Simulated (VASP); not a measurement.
Wanted: the native input for a VASP 6.6.1 run.

- Task: single point
- Functional: PBE
- Potentials or basis: VASP PAW PBE potentials, release 64 (S, Mn_pv)
- Cutoff: 540 eV
- k mesh: 6 × 6 × 6
- Occupations: fermi-dirac, width 0.02 eV
- Spin: collinear spin
- Starting moments: [0.0, 0.0, 4.5, 0.0] μB
- Hubbard terms: Mn d U = 3.9 eV
- Dipole correction: no
- Second try: not_converged
- Further INCAR settings: ALGO = All; EDIFF = 1e-06; NBANDS = 31

The structure of MnS lies in POSCAR:

```
MnS
1.0
    5.2090000000      2.6045000000      2.6045000000
    2.6045000000      5.2090000000      2.6045000000
    2.6045000000      2.6045000000      5.2090000000
S Mn
2 2
Direct
    0.2500000000      0.2500000000      0.2500000000
    0.7500000000      0.7500000000      0.7500000000
    0.0000000000      0.0000000000      0.0000000000
    0.5000000000      0.5000000000      0.5000000000
```

These files were run (other wordings do the same):

INCAR

```
SYSTEM = MnS
PREC     = Accurate       ! precision mode
ENCUT    = 540            ! plane-wave cutoff, eV
EDIFF    = 1E-6           ! SCF threshold, eV
ISMEAR   = -1             ! smearing method
SIGMA    = 0.02           ! smearing width, eV
LREAL    = .FALSE.        ! projectors in reciprocal space
LASPH    = .TRUE.         ! aspherical terms in the spheres
NELM     = 300            ! most SCF steps
ALGO     = All            ! electronic algorithm
ISIF     = 2              ! what is computed and relaxed
LWAVE    = .FALSE.        ! write WAVECAR
LCHARG   = .TRUE.         ! write CHGCAR
ISPIN    = 2              ! spin polarisation
MAGMOM   = 0 0 4.5 0      ! initial moments
LORBIT   = 11             ! projections on sites
LMAXMIX  = 4              ! l up to which the mixer works
LDAU     = .TRUE.         ! DFT+U
LDAUTYPE = 2            
LDAUL    = -1 2           ! shell
LDAUU    = 0 3.9          ! U, eV
LDAUJ    = 0 0          
LDAUPRINT= 1            
GGA      = PE             ! functional
LVHAR    = .TRUE.       
NBANDS   = 31             ! bands
GGA_COMPAT= .FALSE.      
ISEARCH  = 1            
KPAR     = 4
```

KPOINTS

```
Automatic mesh
0
G
  6 6 6
  0 0 0
```

Potentials or basis: VASP PAW PBE potentials, release 64 (S, Mn_pv).

Command:

```console
$ cat potpaw_PBE.64/S/POTCAR potpaw_PBE.64/Mn_pv/POTCAR > POTCAR
$ mpirun -np 4 vasp_std > vasp.out
```

It gave:

* Pressure: -1.1 GPa
* Band gap on the k mesh: 1.63 eV
* Net moment: 6.00 μB per cell
* Site moments: S +0.00; Mn +4.52, +1.11 μB
* Valence electrons inside the program's atomic spheres: S 3.76; Mn 11.28, 11.35

Run time: 7.9 min on 4 MPI ranks on AMD EPYC 7R13 Processor (Zen 3), on a shared host, peak memory 0.55 GiB a rank.
